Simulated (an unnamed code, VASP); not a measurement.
**One calculation of SrTiO3, two programs**

```
Sr Ti O
1.0
     3.91270    0.00000    0.00000
     0.00000    3.91270    0.00000
     0.00000    0.00000    3.91270
Sr Ti O
1 1 3
Direct
  0.00000 0.00000 0.00000
  0.50000 0.50000 0.50000
  0.50000 0.00000 0.50000
  0.50000 0.50000 0.00000
  0.00000 0.50000 0.50000
```

Alike in both runs: task relaxation of cell and atoms; functional r2SCAN; k mesh 6 × 6 × 6; occupations gaussian, width 0.02 eV; no spin polarisation.

|  | VASP | unnamed code |
| --- | --- | --- |
| version | VASP 6.6.1 | unnamed code |
| potentials or method | VASP PAW PBE potentials, release 64 (Sr_sv, Ti_sv, O) | scalar-relativistic, plane waves, PAW |
| plane-wave cutoff (eV) | 660 | 500 |
| valence electrons in the cell | 40 | 40 |

|  | VASP | unnamed code | unnamed code less VASP |
| --- | --- | --- | --- |
| gap on the k mesh at the Fermi level, each at its own relaxed structure (eV) | 2.27 | 2.27 | -0.001 |
| relaxed volume (Å³/atom) | 11.97 | 11.93 | -0.039 |
| relaxed length of the cell vector where the two differ most in proportion (Å) | 3.912 | 3.908 | -0.0043 |

VASP's potentials were made for PBE, not for r2SCAN.

Time and hardware:

|  | VASP | unnamed code |
| --- | --- | --- |
| wall time | not given | 3.6 s |
| run on | 1 core | 8 threads |
| processor | Intel Xeon 8259CL | Intel Xeon Platinum 8259CL (Skylake/Cascade Lake) |
| launch command | `mpirun -np 1 vasp_std > vasp.out` | `dft run input.yaml --threads 8 --pin off --max-ram 22528MiB --backend cpu --events-out ev --progress --plain --runs-dir out` |

Each time is that of a single run on a shared host, so it is rough. The unnamed code's time covers its whole relaxation, of 4 steps. The unnamed code was a development build. These times show the scale of the cost.
